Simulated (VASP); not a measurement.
# NaF (P1) in VASP: single point with PBE

Aim: the single point of NaF with PBE.

All numbers are computed with VASP 6.6.1; they aren't measurements. Logs are shortened: lines on timing, memory, paths and dates and some standing lists are left out, and cuts for length are marked.

## (1) The cell of the first run

The typed cell holds 64 atoms: a = 9.325 Å, b = 9.325 Å, c = 9.325 Å, α = 90.00°, β = 90.00°, γ = 90.00°.

## (2) Single point, PBE

The input, INCAR:

```
SYSTEM = NaF
PREC = Accurate
ENCUT = 600
EDIFF = 1E-6
ISMEAR = -1
SIGMA = 0.05
LREAL = Auto
LASPH = .True.
NELM = 120
ALGO = Normal
ISIF = 2
LWAVE = .False.
LCHARG = .True.
GGA = PE
LELF = .True.
LVHAR = .True.
NBANDS = 262
ISYM = 0
GGA_COMPAT = .False.
```

The input, KPOINTS:

```
Automatic mesh
0
Gamma
  1 1 1
  0.25 0.25 0.25
```

The input, POSCAR:

```
NaF
1.0
    9.3248200000      0.0000000000      0.0000000000
    0.0000000000      9.3248200000      0.0000000000
    0.0000000000      0.0000000000      9.3248200000
F Na
32 32
Direct
    0.2429820000      0.0103160000      0.0131020000
    0.2604970000      0.0052750000      0.4976770000
    0.2357230000      0.5005320000      0.9999620000
    0.2458270000      0.5129150000      0.5043620000
    0.7310850000      0.0222360000      0.9888140000
    0.7566920000      0.0037480000      0.5173910000
    0.7583630000      0.4875590000      0.9814210000
    0.7498050000      0.4932980000      0.4800970000
    0.0205450000      0.2538800000      0.9842470000
    0.0147240000      0.2305590000      0.4916830000
    0.9774260000      0.7388690000      0.9931730000
    0.9917770000      0.7519040000      0.5025810000
    0.5024870000      0.2593340000      0.9862240000
    0.5065510000      0.2560230000      0.5011070000
    0.5250870000      0.7419750000      0.9860520000
    0.5026190000      0.7775120000      0.4970810000
    0.9981820000      0.0086090000      0.2604780000
    0.9921410000      0.0020920000      0.7388580000
    0.0019100000      0.4867660000      0.2408200000
    0.9909610000      0.4984460000      0.7462840000
    0.4963990000      0.9998200000      0.2558550000
    0.5233190000      0.0053290000      0.7666720000
    0.4925010000      0.4975980000      0.2487380000
    0.4811710000      0.4865050000      0.7764890000
    0.2531630000      0.2612620000      0.2474800000
    0.2387500000      0.2522300000      0.7355550000
    0.2502570000      0.7570320000      0.2548200000
    0.2600210000      0.7484920000      0.7436940000
    0.7553690000      0.2729710000      0.2486010000
    0.7347030000      0.2551050000      0.7420030000
    0.7448620000      0.7536610000      0.2684800000
    0.7428290000      0.7379810000      0.7500630000
    0.0138240000      0.0147030000      0.0182740000
    0.0040570000      0.0013850000      0.4905930000
    0.9869780000      0.4922490000      0.0217750000
    0.0024410000      0.4906850000      0.5020380000
    0.5102040000      0.0243050000      0.9809290000
    0.5095210000      0.0009250000      0.4985580000
    0.5044730000      0.4940580000      0.0112370000
    0.5040510000      0.5053940000      0.5122570000
    0.2338640000      0.2519080000      0.0173750000
    0.2475610000      0.2481900000      0.5181030000
    0.2402540000      0.7650440000      0.0024460000
    0.2603990000      0.7645230000      0.4949840000
    0.7622890000      0.2564750000      0.0017460000
    0.7593810000      0.2544210000      0.4934670000
    0.7635140000      0.7414100000      0.0028120000
    0.7457850000      0.7344650000      0.5032530000
    0.2495050000      0.0000540000      0.2603000000
    0.2513950000      0.9885140000      0.7554990000
    0.2490880000      0.5048330000      0.2540760000
    0.2576160000      0.4915170000      0.7337590000
    0.7378860000      0.9953740000      0.2576770000
    0.7652400000      0.0071060000      0.7426000000
    0.7490670000      0.5101960000      0.2345900000
    0.7624570000      0.5143400000      0.7542030000
    0.0003860000      0.2467180000      0.2406770000
    0.0039390000      0.2484450000      0.7597840000
    0.9932120000      0.7527510000      0.2555220000
    0.0022510000      0.7562070000      0.7510510000
    0.4801620000      0.2453810000      0.2455640000
    0.5020640000      0.2356820000      0.7481690000
    0.4949450000      0.7538340000      0.2656550000
    0.4916330000      0.7459770000      0.7626610000
```

Potentials or basis: VASP PAW PBE potentials, release 64 (F, Na_pv).

Started as:

```bash
cat potpaw_PBE.64/F/POTCAR potpaw_PBE.64/Na_pv/POTCAR > POTCAR
mpirun -np 1 vasp_std > vasp.out
```

OUTCAR:

```text
SYSTEM = NaF
   PREC = Accurate
   ENCUT = 600
   EDIFF = 1E-6
   ISMEAR = -1
   LREAL = Auto
   LASPH = .True.
   NELM = 120
   ISIF = 2
   GGA = PE
   ISYM = 0

 ion  position               nearest neighbor table
   1  0.243  0.010  0.013-  33 2.14  41 2.25  43 2.29  49 2.31
   2  0.260  0.005  0.498-  49 2.22  44 2.25  42 2.28  38 2.32
   3  0.236  0.501  1.000-  41 2.32  35 2.33
   4  0.246  0.513  0.504-  52 2.15  36 2.28  51 2.34
   5  0.731  0.022  0.989-  37 2.06  45 2.21  54 2.32
   6  0.757  0.004  0.517-  54 2.10  38 2.31  34 2.32  46 2.35
   7  0.758  0.488  0.981-  56 2.13  45 2.16  35 2.17
   8  0.750  0.493  0.480-  46 2.23  48 2.26  55 2.29  40 2.31
   9  0.021  0.254  0.984-  41 2.01  58 2.10  33 2.25  35 2.27
  10  0.015  0.231  0.492-  34 2.14  42 2.19  57 2.35
  11  0.977  0.739  0.993-  47 2.00  60 2.28  35 2.32
  12  0.992  0.752  0.503-  48 2.30  59 2.30  60 2.32  34 2.33
  13  0.502  0.259  0.986-  37 2.19  39 2.20  62 2.23
  14  0.507  0.256  0.501-  62 2.31  40 2.33
  15  0.525  0.742  0.986-  64 2.11  47 2.23  39 2.33
  16  0.503  0.778  0.497-  38 2.08  63 2.17  44 2.26  48 2.30
  17  0.998  0.009  0.260-  34 2.15  57 2.23  33 2.26  49 2.34
[... 10 lines left out ...]
  28  0.260  0.748  0.744-  64 2.17  50 2.24  44 2.32
  29  0.755  0.273  0.249-  55 2.22  46 2.29  57 2.30  45 2.31
  30  0.735  0.255  0.742-  62 2.18  46 2.33  54 2.33
  31  0.745  0.754  0.268-  48 2.20  53 2.26  55 2.29  59 2.32  63 2.33
  32  0.743  0.738  0.750-  56 2.09  48 2.30  64 2.35
  33  0.014  0.015  0.018-   1 2.14   9 2.25  17 2.26
  34  0.004  0.001  0.491-  10 2.14  17 2.15  18 2.32   6 2.32  12 2.33
  35  0.987  0.492  0.022-  19 2.05   7 2.17   9 2.27  11 2.32   3 2.33
  36  0.002  0.491  0.502-   4 2.28  20 2.28
  37  0.510  0.024  0.981-  22 2.01   5 2.06  13 2.19
  38  0.510  0.001  0.499-  16 2.08  21 2.27   6 2.31   2 2.32
  39  0.504  0.494  0.011-  24 2.20  13 2.20  23 2.22  15 2.33
  40  0.504  0.505  0.512-   8 2.31  14 2.33
  41  0.234  0.252  0.017-   9 2.01  25 2.15   1 2.25   3 2.32
  42  0.248  0.248  0.518-  26 2.03  10 2.19   2 2.28
  43  0.240  0.765  0.002-   1 2.29
  44  0.260  0.765  0.495-  27 2.24   2 2.25  16 2.26  28 2.32
  45  0.762  0.256  0.002-   7 2.16   5 2.21  29 2.31
  46  0.759  0.254  0.493-   8 2.23  29 2.29  30 2.33   6 2.35
  47  0.764  0.741  0.003-  11 2.00  15 2.23
  48  0.746  0.734  0.503-  31 2.20   8 2.26  12 2.30  32 2.30  16 2.30
  49  0.250  0.000  0.260-   2 2.22  27 2.27  21 2.30   1 2.31  17 2.34
  50  0.251  0.989  0.755-  28 2.24
  51  0.249  0.505  0.254-  23 2.27  25 2.27  19 2.31   4 2.34
  52  0.258  0.492  0.734-  24 2.12   4 2.15  26 2.24
  53  0.738  0.995  0.258-  21 2.25  31 2.26
  54  0.765  0.007  0.743-   6 2.10  18 2.12  22 2.27   5 2.32  30 2.33
  55  0.749  0.510  0.235-  29 2.22  31 2.29   8 2.29
  56  0.762  0.514  0.754-  32 2.09   7 2.13  20 2.14
  57  0.000  0.247  0.241-  17 2.23  19 2.24  29 2.30  10 2.35
  58  0.004  0.248  0.760-   9 2.10  26 2.20  18 2.31  20 2.34
  59  0.993  0.753  0.256-  12 2.30  31 2.32
  60  0.002  0.756  0.751-  11 2.28  18 2.30  12 2.32
  61  0.480  0.245  0.246-  25 2.12  21 2.30
  62  0.502  0.236  0.748-  22 2.16  30 2.18  13 2.23  14 2.31
  63  0.495  0.754  0.266-  16 2.17  27 2.28  21 2.30  31 2.33
  64  0.492  0.746  0.763-  15 2.11  28 2.17  32 2.35

IMPORTANT INFORMATION: All symmetrisations will be switched off!
NOSYMM: (Re-)initialisation of all symmetry stuff for point group C_1.

----------------------------------------------------------------------------------------

                                     Primitive cell

  volume of cell :     810.8142

  direct lattice vectors                    reciprocal lattice vectors
     9.324820000  0.000000000  0.000000000     0.107240676  0.000000000  0.000000000
     0.000000000  9.324820000  0.000000000     0.000000000  0.107240676  0.000000000
     0.000000000  0.000000000  9.324820000     0.000000000  0.000000000  0.107240676

  length of vectors
     9.324820000  9.324820000  9.324820000     0.107240676  0.107240676  0.107240676

  position of ions in fractional coordinates (direct lattice)
     0.242982000  0.010316000  0.013102000
     0.260497000  0.005275000  0.497677000
     0.235723000  0.500532000  0.999962000
     0.245827000  0.512915000  0.504362000
     0.731085000  0.022236000  0.988814000
     0.756692000  0.003748000  0.517391000
[... 56 lines left out ...]
     0.494945000  0.753834000  0.265655000
[... 82 lines left out ...]
     0.000000000  0.000000000  0.107240676     0.000000000  0.000000000  1.000000000

  Length of vectors
     0.107240676  0.107240676  0.107240676

  Shift w.r.t. Gamma in fractional coordinates (k-lattice)
     0.250000000  0.250000000  0.250000000

 Subroutine IBZKPT returns following result:
 ===========================================

 Found      4 irreducible k-points:

 Following reciprocal coordinates:
            Coordinates               Weight
  0.250000  0.250000  0.250000      2.000000
 -0.250000  0.250000  0.250000      2.000000
 -0.250000 -0.250000  0.250000      2.000000
  0.250000 -0.250000  0.250000      2.000000
   k-points           NKPTS =      4   k-points in BZ     NKDIM =      4   number of bands    NBANDS=    262
   number of dos      NEDOS =    301   number of ions     NIONS =     64
   total plane-waves  NPLWV = 512000
   dimension x,y,z NGX =    80 NGY =   80 NGZ =   80
   dimension x,y,z NGXF=   160 NGYF=  160 NGZF=  160
   ions per type =              32  32
   NGX,Y,Z   is equivalent  to a cutoff of  14.26, 14.26, 14.26 a.u.
   NGXF,Y,Z  is equivalent  to a cutoff of  28.53, 28.53, 28.53 a.u.
 SYSTEM =  NaF
   PREC   = accura    normal or accurate (medium, high low for compatibility)
   ISTART =      0    job   : 0-new  1-cont  2-samecut
   ICHARG =      2    charge: 1-file 2-atom 10-const
   ISPIN  =      1    spin polarized calculation?
   LNONCOLLINEAR =      F non collinear calculations
   LSORBIT =      F    spin-orbit coupling
   LASPH  =      T    aspherical Exc in radial PAW
   ENCUT  =  600.0 eV  44.10 Ry    6.64 a.u.  18.62 18.62 18.62*2*pi/ulx,y,z
   NELM   =    120;   NELMIN=  2; NELMDL= -5     # of ELM steps
   EDIFF  = 0.1E-05   stopping-criterion for ELM
   LREAL  =      T    real-space projection
   EDIFFG = 0.1E-04   stopping-criterion for IOM
   NSW    =      0    number of steps for IOM
   IBRION =     -1    ionic relax: 0-MD 1-quasi-New 2-CG
   NFREE  =      0    steps in history (QN), initial steepest desc. (CG)
   ISIF   =      2    stress and relaxation
   ISYM   =      0    0-nonsym 1-usesym 2-fastsym
   POTIM  = 0.5000    time-step for ionic-motion
   TEBEG  =    0.0;   TEEND  =   0.0 temperature during run
   PSTRESS=    0.0 pullay stress
   NELECT =     448.0000    total number of electrons
   NUPDOWN=      -1.0000    fix difference up-down
   EMIN   =  10.00;   EMAX   =-10.00  energy-range for DOS
   EFERMI =   0.00;   METHOD = LEGACY
   ISMEAR =    -1;   SIGMA  =   0.05  broadening in eV -4-tet -1-fermi 0-gaus
   EFERMI_NEDOS =   21; number of points for ismear=-14 and -15
   IALGO  =     38    algorithm
   IMIX   =      4    mixing-type and parameters
     AMIX     =   0.40;   BMIX     =  1.00
     AMIX_MAG =   1.60;   BMIX_MAG =  1.00
  volume/ion in A,a.u.               =      12.67        85.49
  Fermi-wavevector in a.u.,A,eV,Ry     =   1.343364  2.538590 24.553439  1.804627
  Thomas-Fermi vector in A             =   2.471444
   LORBIT       =      0    0 simple, 1 ext, 2 COOP (PROOUT), +10 PAW based schemes
   GGA     = PE    functional components
   LHFCALC =     F    Hartree Fock is set to
   AEXX    =    0.0000 exact exchange contribution
   IVDW    =     0    specifies the selected vdW correction
   LEPSILON=     F    determine dielectric tensor
   LRPA    =     F    only Hartree local field effects (RPA)
 non-spin polarized calculation
  energy-cutoff  :      600.00
  volume of cell :      810.81
 maximum number of plane-waves:     27052
 NGX is ok and might be reduce to    80

 number of electron     448.0000044 magnetization

 Free energy of the ion-electron system (eV)
  ---------------------------------------------------
  ext. energy  EPLUGINS =         0.00000000
  ---------------------------------------------------
  free energy    TOTEN  =      -270.15243590 eV

  energy without entropy =     -270.15243590  energy(sigma->0) =     -270.15243590

 E-fermi :  -0.3284     XC(G=0):  -9.0497

 val. band max:       -1.6545225103   @ k =  -0.2500  -0.2500   0.2500
 cond. band min:       4.3684050098   @ k =   0.2500   0.2500   0.2500
 fundamental gap:      6.0229275201
 Fermi energy:        -0.3284118156

 k-point     1 :       0.2500    0.2500    0.2500
  band No.  band energies     occupation
      1     -22.5846      2.00000
      2     -22.5190      2.00000
      3     -22.4843      2.00000
      4     -22.3541      2.00000
      5     -22.2810      2.00000
      6     -22.2294      2.00000
[... 945 lines left out ...]
    235       7.6483      0.00000
    236       7.8822      0.00000
 [bands above 236 left out]

------------------------ aborting loop because EDIFF is reached ----------------------------------------

  FORCE on cell =-STRESS in cart. coord.  units (eV):
  Direction    XX          YY          ZZ          XY          YZ          ZX
  --------------------------------------------------------------------------------------
  -------------------------------------------------------------------------------------
  Total       16.0027026     11.7024897     16.8496609     -0.1523815     -0.0597927      0.6513479
  in kB       31.6215057     23.1242406     33.2951041     -0.3011074     -0.1181510      1.2870702
  external PRESSURE =      29.3469501 kB  Pullay stress =       0.0000000 kB

 VOLUME and BASIS-vectors are now :
 -----------------------------------------------------------------------------
  energy-cutoff  :      600.00
  volume of cell :      810.81
      direct lattice vectors                 reciprocal lattice vectors
     9.324820000  0.000000000  0.000000000     0.107240676  0.000000000  0.000000000
     0.000000000  9.324820000  0.000000000     0.000000000  0.107240676  0.000000000
     0.000000000  0.000000000  9.324820000     0.000000000  0.000000000  0.107240676

 POSITION                                       TOTAL-FORCE (eV/Angst)
 -----------------------------------------------------------------------------------
      2.26576      0.09619      0.12217         0.324974     -0.377712     -0.282657
      2.42909      0.04919      4.64075        -0.118725     -0.137699      0.281302
      2.19807      4.66737      9.32447         0.108282      0.298849      0.209115
      2.29229      4.78284      4.70308         0.228587     -0.065779     -0.453592
      6.81724      0.20735      9.22051         1.455850     -0.426580      0.692815
      7.05602      0.03495      4.82458        -0.130223     -0.071253     -1.093606
[... 56 lines left out ...]
      4.61527      7.02937      2.47719         0.162913     -0.115649     -0.698607
      4.58439      6.95610      7.11168         0.619574      0.022560     -0.361779
 -----------------------------------------------------------------------------------
    total drift:                               -0.005471      0.016115      0.007487

  FREE ENERGIE OF THE ION-ELECTRON SYSTEM (eV)
  ---------------------------------------------------
  free  energy   TOTEN  =      -270.1524359032 eV

  energy  without entropy=     -270.1524359032  energy(sigma->0) =     -270.15243590
```

Run time: 78 min. Hardware: 1 thread of Intel Xeon 8259CL, shared host; peak memory 1.3 GiB.

What came out:

| Item | Value |
| --- | --- |
| Free energy | -270.1524 eV |
| Pressure | 2.9 GPa |
| Largest force | 1.695 eV/Å |
| Band gap on the k mesh | 6.02 eV |

Forces in eV/Å, atoms in the order of the input:
```
F    0.325 -0.378 -0.283
F   -0.119 -0.138  0.281
F    0.108  0.299  0.209
F    0.229 -0.066 -0.454
F    1.456 -0.427  0.693
F   -0.130 -0.071 -1.094
F   -0.226  0.458  0.931
F    0.048  0.370  0.404
F   -1.359 -0.329  0.802
F   -0.399  0.799  0.047
F    1.504  0.562  0.473
F    0.318 -0.083 -0.189
F   -0.281 -0.269  0.729
F   -0.301 -0.133 -0.155
F   -0.553  0.214  1.014
F   -0.060 -1.148  0.392
F   -0.063 -0.396 -0.750
F    0.910 -0.167  0.549
F   -0.074  0.515  0.912
F    0.530  0.016 -0.100
F    0.017  0.111 -0.268
F   -0.884 -0.565 -1.331
F    0.152  0.321  0.263
F    0.611  0.427 -0.941
F   -0.514 -0.364  0.360
F    0.339 -0.449  1.023
F   -0.271 -0.035 -0.280
F   -0.507  0.290  0.250
F   -0.025 -0.706 -0.255
F    0.863  0.128  0.056
F    0.185 -0.048 -0.665
F    0.176  0.584 -0.167
Na  -0.856 -0.296 -0.492
Na  -0.151 -0.282  0.620
Na   0.713  0.202 -1.356
Na  -0.120  0.089 -0.099
Na  -0.545 -0.431  1.199
Na   0.098  0.755  0.395
Na  -0.237  0.167 -0.425
Na  -0.027 -0.334 -0.134
Na   1.456  0.508 -0.677
Na   0.350  0.077 -1.156
Na   0.279 -0.733 -0.040
Na  -0.336 -0.323  0.304
Na  -0.491 -0.166 -0.351
Na  -0.187 -0.097  0.189
Na  -1.472  0.323 -0.317
Na   0.165  0.440  0.332
Na   0.183  0.263 -0.070
Na   0.016  0.547 -0.264
Na  -0.009 -0.031 -0.114
Na  -0.604  0.206  0.892
Na   0.126  0.312 -0.060
Na  -0.659 -0.109  0.529
Na  -0.219 -0.264  0.381
Na  -0.584 -0.910 -0.330
Na   0.033  0.242  0.481
Na  -0.355  0.138 -0.811
Na   0.101 -0.151  0.124
Na  -0.170 -0.349 -0.230
Na   0.813  0.276  0.140
Na  -0.096  0.709 -0.053
Na   0.163 -0.116 -0.699
Na   0.620  0.023 -0.362
```

Caveat: a shifted mesh leaves out Γ, where band edges can lie; forces of over 1 eV/Å act on the atoms, so gaps and moduli don't describe the material at rest.
